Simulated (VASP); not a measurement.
# In2O3 (a cell with a defect) in VASP: notebook

In2O3 (a cell with a defect) is run at these levels: LDA; tasks: single point.

Everything below comes from runs of VASP 6.6.1. Logs are shortened: lines on timing, memory, paths and dates and some standing lists are left out, and cuts for length are marked.

### 1 The cell of the first run

The cell holds a defect, 40 atoms: a = 8.762 Å, b = 8.762 Å, c = 8.762 Å, α = 109.47°, β = 109.47°, γ = 109.47°.

### 2 Single point, LDA

Contents of INCAR:

```
SYSTEM = In2O3
PREC = Accurate
ENCUT = 520
EDIFF = 1E-6
ISMEAR = 0
SIGMA = 0.03
LREAL = Auto
LASPH = .TRUE.
NELM = 60
ALGO = Normal
ISIF = 2
LWAVE = .FALSE.
LCHARG = .FALSE.
GGA = CA
NELECT = 352.0545
NBANDS = 202
LUSENCCL = .FALSE.
```

Contents of KPOINTS:

```
regular mesh
0
G
  4 4 4
  0 0 0
```

Contents of POSCAR:

```
In2O3
1.0
   -5.0585000000      5.0585000000      5.0585000000
    5.0585000000     -5.0585000000      5.0585000000
    5.0585000000      5.0585000000     -5.0585000000
In O
16 24
Direct
    0.5000000000      0.5000000000      0.5000000000
    0.5000000000      0.0000000000      0.0000000000
    0.0000000000      0.5000000000      0.0000000000
    0.0000000000      0.0000000000      0.5000000000
    0.2500000000      0.7163000000      0.4663000000
    0.7500000000      0.7837000000      0.0337000000
    0.4663000000      0.2500000000      0.7163000000
    0.0337000000      0.7500000000      0.7837000000
    0.7163000000      0.4663000000      0.2500000000
    0.7837000000      0.0337000000      0.7500000000
    0.7500000000      0.2837000000      0.5337000000
    0.2500000000      0.2163000000      0.9663000000
    0.5337000000      0.7500000000      0.2837000000
    0.9663000000      0.2500000000      0.2163000000
    0.2837000000      0.5337000000      0.7500000000
    0.2163000000      0.9663000000      0.2500000000
    0.5354000000      0.7708000000      0.5470000000
    0.7238000000      0.9884000000      0.9530000000
    0.9646000000      0.5116000000      0.2354000000
    0.7762000000      0.7292000000      0.2646000000
    0.5470000000      0.5354000000      0.7708000000
    0.9530000000      0.7238000000      0.9884000000
    0.2354000000      0.9646000000      0.5116000000
    0.2646000000      0.7762000000      0.7292000000
    0.7708000000      0.5470000000      0.5354000000
    0.9884000000      0.9530000000      0.7238000000
    0.5116000000      0.2354000000      0.9646000000
    0.7292000000      0.2646000000      0.7762000000
    0.4646000000      0.2292000000      0.4530000000
    0.2762000000      0.0116000000      0.0470000000
    0.0354000000      0.4884000000      0.7646000000
    0.2238000000      0.2708000000      0.7354000000
    0.4530000000      0.4646000000      0.2292000000
    0.0470000000      0.2762000000      0.0116000000
    0.7646000000      0.0354000000      0.4884000000
    0.7354000000      0.2238000000      0.2708000000
    0.2292000000      0.4530000000      0.4646000000
    0.0116000000      0.0470000000      0.2762000000
    0.4884000000      0.7646000000      0.0354000000
    0.2708000000      0.7354000000      0.2238000000
```

Potentials or basis: VASP PAW LDA potentials, release 64 (In_d, O).

Launch:

```
> cat potpaw_LDA.64/In_d/POTCAR potpaw_LDA.64/O/POTCAR > POTCAR
> mpirun -np 1 vasp_std > vasp.out
```

OUTCAR:

```text
SYSTEM = In2O3
   PREC = Accurate
   ENCUT = 520
   EDIFF = 1E-6
   ISMEAR = 0
   LREAL = Auto
   LASPH = .TRUE.
   NELM = 60
   ISIF = 2
   GGA = CA
   NELECT = 352.0545

 ion  position               nearest neighbor table
   1  0.500  0.500  0.500-  17 2.16  21 2.16  25 2.16  29 2.16  33 2.16  37 2.16   5 3.34   7 3.34
                             9 3.34  11 3.34  13 3.34  15 3.34   8 3.83  10 3.83   6 3.83  12 3.83
   2  0.500  0.000  0.000-  18 2.16  30 2.16  27 2.16  39 2.16  36 2.16  24 2.16   6 3.34   8 3.34
                             9 3.34  12 3.34  14 3.34  15 3.34  13 3.83   7 3.83  10 3.83  16 3.83
   3  0.000  0.500  0.000-  22 2.16  34 2.16  31 2.16  19 2.16  28 2.16  40 2.16   5 3.34   8 3.34
                            10 3.34  11 3.34  14 3.34  16 3.34  12 3.83   9 3.83  15 3.83   6 3.83
   4  0.000  0.000  0.500-  26 2.16  38 2.16  20 2.16  32 2.16  35 2.16  23 2.16   6 3.34   7 3.34
                            10 3.34  12 3.34  13 3.34  16 3.34   5 3.83   8 3.83  14 3.83  15 3.83
   5  0.250  0.716  0.466-  23 2.13  24 2.13  19 2.19  17 2.19  37 2.25  40 2.25   1 3.34   3 3.34
                            15 3.36  14 3.36  13 3.36  16 3.36   2 3.83   4 3.83   7 3.84   8 3.84
   6  0.750  0.784  0.034-  21 2.13  22 2.13  18 2.19  20 2.19  38 2.25  39 2.25   2 3.34   4 3.34
                            16 3.36  14 3.36  15 3.36  13 3.36   3 3.83   1 3.83   7 3.84   8 3.84
   7  0.466  0.250  0.716-  27 2.13  28 2.13  23 2.19  21 2.19  29 2.25  32 2.25   1 3.34   4 3.34
                            15 3.36  16 3.36  11 3.36  12 3.36   2 3.83   3 3.83   6 3.84   9 3.84
   8  0.034  0.750  0.784-  25 2.13  26 2.13  22 2.19  24 2.19  30 2.25  31 2.25   2 3.34   3 3.34
                            15 3.36  16 3.36  11 3.36  12 3.36   4 3.83   1 3.83   9 3.84  10 3.84
   9  0.716  0.466  0.250-  19 2.13  20 2.13  27 2.19  25 2.19  33 2.25  36 2.25   1 3.34   2 3.34
[... 37 lines left out ...]
  39  0.488  0.765  0.035-  13 2.13   2 2.16  15 2.19   6 2.25
  40  0.271  0.735  0.224-  13 2.13   3 2.16  16 2.19   5 2.25

  LATTYP: Found a body centered cubic cell.
 ALAT       =    10.1170000000

  Lattice vectors:

 A1 = (  -5.0585000000,   5.0585000000,   5.0585000000)
 A2 = (   5.0585000000,  -5.0585000000,   5.0585000000)
 A3 = (   5.0585000000,   5.0585000000,  -5.0585000000)

Analysis of symmetry for initial positions (statically):
=====================================================================
 Subroutine PRICEL returns:
 Original cell was already a primitive cell.

 Routine SETGRP: Setting up the symmetry group for a
 body centered cubic supercell.

 Subroutine GETGRP returns: Found 24 space group operations
 (whereof  6 operations were pure point group operations)
 out of a pool of 48 trial point group operations.

The static configuration has the point symmetry S_6 .
 The point group associated with its full space group is T_h .

Analysis of symmetry for dynamics (positions and initial velocities):
=====================================================================
 Subroutine PRICEL returns:
 Original cell was already a primitive cell.

 Routine SETGRP: Setting up the symmetry group for a
 body centered cubic supercell.

 Subroutine GETGRP returns: Found 24 space group operations
 (whereof  6 operations were pure point group operations)
 out of a pool of 48 trial point group operations.

The dynamic configuration has the point symmetry S_6 .
 The point group associated with its full space group is T_h .

 Subroutine INISYM returns: Found 24 space group operations
 (whereof  6 operations are pure point group operations),
 and found     1 'primitive' translations

----------------------------------------------------------------------------------------

                                     Primitive cell

  volume of cell :     517.7561

  direct lattice vectors                    reciprocal lattice vectors
    -5.058500000  5.058500000  5.058500000     0.000000000  0.098843531  0.098843531
     5.058500000 -5.058500000  5.058500000     0.098843531  0.000000000  0.098843531
     5.058500000  5.058500000 -5.058500000     0.098843531  0.098843531  0.000000000

  length of vectors
     8.761579010  8.761579010  8.761579010     0.139785862  0.139785862  0.139785862

  position of ions in fractional coordinates (direct lattice)
     0.500000000  0.500000000  0.500000000
     0.500000000  0.000000000  0.000000000
     0.000000000  0.500000000  0.000000000
     0.000000000  0.000000000  0.500000000
     0.250000000  0.716300000  0.466300000
     0.750000000  0.783700000  0.033700000
[... 32 lines left out ...]
     0.488400000  0.764600000  0.035400000
     0.270800000  0.735400000  0.223800000

  ion indices of the primitive-cell ions
   primitive index   ion index
                 1           1
                 2           2
                 3           3
                 4           4
                 5           5
                 6           6
[... 32 lines left out ...]
                39          39
                40          40

----------------------------------------------------------------------------------------

 KPOINTS: regular mesh

Automatic generation of k-mesh.
 Grid dimensions read from file:
 generate k-points for:    4    4    4

 Generating k-lattice:

  Cartesian coordinates                     Fractional coordinates (reciprocal lattice)
     0.000000000  0.024710883  0.024710883     0.250000000  0.000000000  0.000000000
     0.024710883  0.000000000  0.024710883     0.000000000  0.250000000  0.000000000
     0.024710883  0.024710883  0.000000000     0.000000000  0.000000000  0.250000000

  Length of vectors
     0.034946465  0.034946465  0.034946465

  Shift w.r.t. Gamma in fractional coordinates (k-lattice)
     0.000000000  0.000000000  0.000000000

 Subroutine IBZKPT returns following result:
 ===========================================

 Found      8 irreducible k-points:

 Following reciprocal coordinates:
            Coordinates               Weight
  0.000000  0.000000  0.000000      1.000000
  0.250000  0.000000  0.000000     12.000000
  0.500000  0.000000  0.000000      6.000000
  0.250000  0.250000  0.000000     24.000000
  0.250000  0.250000  0.250000      2.000000
 -0.250000  0.250000  0.250000      6.000000
  0.500000  0.500000  0.250000     12.000000
  0.500000  0.500000  0.500000      1.000000
   k-points           NKPTS =      8   k-points in BZ     NKDIM =      8   number of bands    NBANDS=    202
   number of dos      NEDOS =    301   number of ions     NIONS =     40
   total plane-waves  NPLWV = 343000
   dimension x,y,z NGX =    70 NGY =   70 NGZ =   70
   dimension x,y,z NGXF=   140 NGYF=  140 NGZF=  140
   ions per type =              16  24
   NGX,Y,Z   is equivalent  to a cutoff of  13.28, 13.28, 13.28 a.u.
   NGXF,Y,Z  is equivalent  to a cutoff of  26.56, 26.56, 26.56 a.u.
 SYSTEM =  In2O3
   PREC   = accura    normal or accurate (medium, high low for compatibility)
   ISTART =      0    job   : 0-new  1-cont  2-samecut
   ICHARG =      2    charge: 1-file 2-atom 10-const
   ISPIN  =      1    spin polarized calculation?
   LNONCOLLINEAR =      F non collinear calculations
   LSORBIT =      F    spin-orbit coupling
   LASPH  =      T    aspherical Exc in radial PAW
   ENCUT  =  520.0 eV  38.22 Ry    6.18 a.u.  16.29 16.29 16.29*2*pi/ulx,y,z
   NELM   =     60;   NELMIN=  2; NELMDL= -5     # of ELM steps
   EDIFF  = 0.1E-05   stopping-criterion for ELM
   LREAL  =      T    real-space projection
   EDIFFG = 0.1E-04   stopping-criterion for IOM
   NSW    =      0    number of steps for IOM
   IBRION =     -1    ionic relax: 0-MD 1-quasi-New 2-CG
   NFREE  =      0    steps in history (QN), initial steepest desc. (CG)
   ISIF   =      2    stress and relaxation
   ISYM   =      2    0-nonsym 1-usesym 2-fastsym
   POTIM  = 0.5000    time-step for ionic-motion
   TEBEG  =    0.0;   TEEND  =   0.0 temperature during run
   PSTRESS=    0.0 pullay stress
   NELECT =     352.0545    total number of electrons
   NUPDOWN=      -1.0000    fix difference up-down
   EMIN   =  10.00;   EMAX   =-10.00  energy-range for DOS
   EFERMI =   0.00;   METHOD = LEGACY
   ISMEAR =     0;   SIGMA  =   0.03  broadening in eV -4-tet -1-fermi 0-gaus
   EFERMI_NEDOS =   21; number of points for ismear=-14 and -15
   IALGO  =     38    algorithm
   IMIX   =      4    mixing-type and parameters
     AMIX     =   0.40;   BMIX     =  1.00
     AMIX_MAG =   1.60;   BMIX_MAG =  1.00
  volume/ion in A,a.u.               =      12.94        87.35
  Fermi-wavevector in a.u.,A,eV,Ry     =   1.439582  2.720415 28.196660  2.072396
  Thomas-Fermi vector in A             =   2.558421
   LORBIT       =      0    0 simple, 1 ext, 2 COOP (PROOUT), +10 PAW based schemes
   GGA     = CA    functional components
   LHFCALC =     F    Hartree Fock is set to
   AEXX    =    0.0000 exact exchange contribution
   IVDW    =     0    specifies the selected vdW correction
   LEPSILON=     F    determine dielectric tensor
   LRPA    =     F    only Hartree local field effects (RPA)
 non-spin polarized calculation
 Gauss-broadening in eV      SIGMA  =   0.03
  energy-cutoff  :      520.00
  volume of cell :      517.76
 maximum number of plane-waves:     13990
 NGX is ok and might be reduce to    70

 number of electron     352.0545043 magnetization

 Free energy of the ion-electron system (eV)
  ---------------------------------------------------
  ext. energy  EPLUGINS =         0.00000000
  ---------------------------------------------------
  free energy    TOTEN  =      -255.09300365 eV

  energy without entropy =     -255.09203143  energy(sigma->0) =     -255.09251754

 E-fermi :   7.0325     XC(G=0): -11.5637

 val. band max:        6.2911951987   @ k =   0.0000   0.0000   0.0000
 cond. band min:       7.0651684350   @ k =   0.2500   0.0000   0.0000
 fundamental gap:      0.7739732363
 Fermi energy:         7.0325383097

 k-point     1 :       0.0000    0.0000    0.0000
  band No.  band energies     occupation
      1     -12.3716      2.00000
      2     -11.7128      2.00000
      3     -11.7128      2.00000
      4     -11.6631      2.00000
      5     -11.6631      2.00000
      6     -11.6631      2.00000
[... 1517 lines left out ...]
    187      11.4456      0.00000
    188      11.6922      0.00000
 [bands above 188 left out]

------------------------ aborting loop because EDIFF is reached ----------------------------------------

  FORCE on cell =-STRESS in cart. coord.  units (eV):
  Direction    XX          YY          ZZ          XY          YZ          ZX
  --------------------------------------------------------------------------------------
  -------------------------------------------------------------------------------------
  Total       -7.4530376     -7.4530376     -7.4530376     -0.0000000     -0.0000000     -0.0000000
  in kB      -23.0631510    -23.0631510    -23.0631510     -0.0000000     -0.0000000     -0.0000000
  external PRESSURE =     -23.0631510 kB  Pullay stress =       0.0000000 kB

 VOLUME and BASIS-vectors are now :
 -----------------------------------------------------------------------------
  energy-cutoff  :      520.00
  volume of cell :      517.76
      direct lattice vectors                 reciprocal lattice vectors
    -5.058500000  5.058500000  5.058500000     0.000000000  0.098843531  0.098843531
     5.058500000 -5.058500000  5.058500000     0.098843531  0.000000000  0.098843531
     5.058500000  5.058500000 -5.058500000     0.098843531  0.098843531  0.000000000

 POSITION                                       TOTAL-FORCE (eV/Angst)
 -----------------------------------------------------------------------------------
      2.52925      2.52925      2.52925         0.000000      0.000000     -0.000000
     -2.52925      2.52925      2.52925         0.000000      0.000000     -0.000000
      2.52925     -2.52925      2.52925         0.000000     -0.000000     -0.000000
      2.52925      2.52925     -2.52925         0.000000      0.000000     -0.000000
      4.71756      0.00000      2.52925         0.006495      0.000000     -0.000000
      0.34094      0.00000      7.58775        -0.006495      0.000000     -0.000000
[... 32 lines left out ...]
      1.57623     -1.21809      6.15923        -0.253891      0.264975      0.012807
      3.48227     -1.21809      3.95777         0.253891      0.264975     -0.012807
 -----------------------------------------------------------------------------------
    total drift:                                0.000000      0.000000      0.000000

  FREE ENERGIE OF THE ION-ELECTRON SYSTEM (eV)
  ---------------------------------------------------
  free  energy   TOTEN  =      -255.0930036492 eV

  energy  without entropy=     -255.0920314280  energy(sigma->0) =     -255.09251754
```

Run time: 3.5 min. Hardware: 1 × NVIDIA H100 80GB with 1 thread of AMD EPYC 7R13 (Zen 3), shared host; peak memory 1.8 GiB.

Results:

```yaml
Free_energy: -255.0930 eV
Largest_force: 0.367 eV/Å
```

Forces in eV/Å, atoms in the order of the input:
```
In   0.000  0.000  0.000
In   0.000  0.000  0.000
In   0.000  0.000  0.000
In   0.000  0.000  0.000
In   0.006  0.000  0.000
In  -0.006  0.000  0.000
In   0.000  0.006  0.000
In   0.000 -0.006  0.000
In   0.000  0.000  0.006
In   0.000  0.000 -0.006
In  -0.006  0.000  0.000
In   0.006  0.000  0.000
In   0.000 -0.006  0.000
In   0.000  0.006  0.000
In   0.000  0.000 -0.006
In   0.000  0.000  0.006
O   -0.013 -0.254  0.265
O    0.013  0.254  0.265
O   -0.013  0.254 -0.265
O    0.013 -0.254 -0.265
O    0.265 -0.013 -0.254
O    0.265  0.013  0.254
O   -0.265 -0.013  0.254
O   -0.265  0.013 -0.254
O   -0.254  0.265 -0.013
O    0.254  0.265  0.013
O    0.254 -0.265 -0.013
O   -0.254 -0.265  0.013
O    0.013  0.254 -0.265
O   -0.013 -0.254 -0.265
O    0.013 -0.254  0.265
O   -0.013  0.254  0.265
O   -0.265  0.013  0.254
O   -0.265 -0.013 -0.254
O    0.265  0.013 -0.254
O    0.265 -0.013  0.254
O    0.254 -0.265  0.013
O   -0.254 -0.265 -0.013
O   -0.254  0.265  0.013
O    0.254  0.265 -0.013
```

Caveat: the cell carries a net charge on a neutralising background, which shifts energy and pressure; the cell is charged against a uniform background, so pressure and absolute levels hang on convention; spin-orbit coupling is left out, which moves the levels of the heavy elements.

### 3 Single point, LDA

Contents of INCAR:

```
PREC = Accurate
ENCUT = 520
EDIFF = 1E-7
ISMEAR = 0
SIGMA = 0.03
LREAL = Auto
LASPH = T
NELM = 60
ALGO = Normal
ISIF = 2
LWAVE = F
LCHARG = T
GGA = CA
LELF = T
LVHAR = T
NELECT = 352.5
NBANDS = 202
LUSENCCL = F
```

Contents of KPOINTS:

```
regular mesh
0
Gamma
  4 4 4
```

POSCAR is that of step 2.

Potentials or basis: VASP PAW LDA potentials, release 64 (In_d, O).

Launch:

```
> cat potpaw_LDA.64/In_d/POTCAR potpaw_LDA.64/O/POTCAR > POTCAR
> mpirun -np 1 vasp_std > vasp.out
```

Run time: 4.5 min. Hardware: 1 × NVIDIA H100 80GB with 1 thread of AMD EPYC 7R13 (Zen 3), shared host; peak memory 1.9 GiB.

It converged, with:

| Item | Value |
| --- | --- |
| Free energy | -251.9020 eV |
| Largest force | 0.359 eV/Å |

Forces on the atoms (eV/Å):
```
In   0.000  0.000  0.000
In   0.000  0.000  0.000
In   0.000  0.000  0.000
In   0.000  0.000  0.000
In   0.014  0.000  0.000
In  -0.014  0.000  0.000
In   0.000  0.014  0.000
In   0.000 -0.014  0.000
In   0.000  0.000  0.014
In   0.000  0.000 -0.014
In  -0.014  0.000  0.000
In   0.014  0.000  0.000
In   0.000 -0.014  0.000
In   0.000  0.014  0.000
In   0.000  0.000 -0.014
In   0.000  0.000  0.014
O   -0.008 -0.249  0.258
O    0.008  0.249  0.258
O   -0.008  0.249 -0.258
O    0.008 -0.249 -0.258
O    0.258 -0.008 -0.249
O    0.258  0.008  0.249
O   -0.258 -0.008  0.249
O   -0.258  0.008 -0.249
O   -0.249  0.258 -0.008
O    0.249  0.258  0.008
O    0.249 -0.258 -0.008
O   -0.249 -0.258  0.008
O    0.008  0.249 -0.258
O   -0.008 -0.249 -0.258
O    0.008 -0.249  0.258
O   -0.008  0.249  0.258
O   -0.258  0.008  0.249
O   -0.258 -0.008 -0.249
O    0.258  0.008 -0.249
O    0.258 -0.008  0.249
O    0.249 -0.258  0.008
O   -0.249 -0.258 -0.008
O   -0.249  0.258  0.008
O    0.249  0.258 -0.008
```

Levels at points of the mesh, in eV from the Fermi level:
```tsv
k point	band 173	band 174	band 175	band 176	band 177	band 178	band 179	band 180
(0.00, 0.00, 0.00)	-2.58	-2.34	-2.34	-2.34	-1.26	2.97	3.01	3.01
(0.50, 0.00, 0.00)	-2.49	-2.49	-2.37	-2.37	0.83	0.83	2.51	2.51
(0.50, 0.50, 0.50)	-2.58	-2.57	-2.57	-2.50	1.68	1.68	1.68	1.78
```

Caveat: the cell carries a net charge on a neutralising background, which shifts energy and pressure; the cell is charged against a uniform background, so pressure and absolute levels hang on convention; spin-orbit coupling is left out, which moves the levels of the heavy elements.
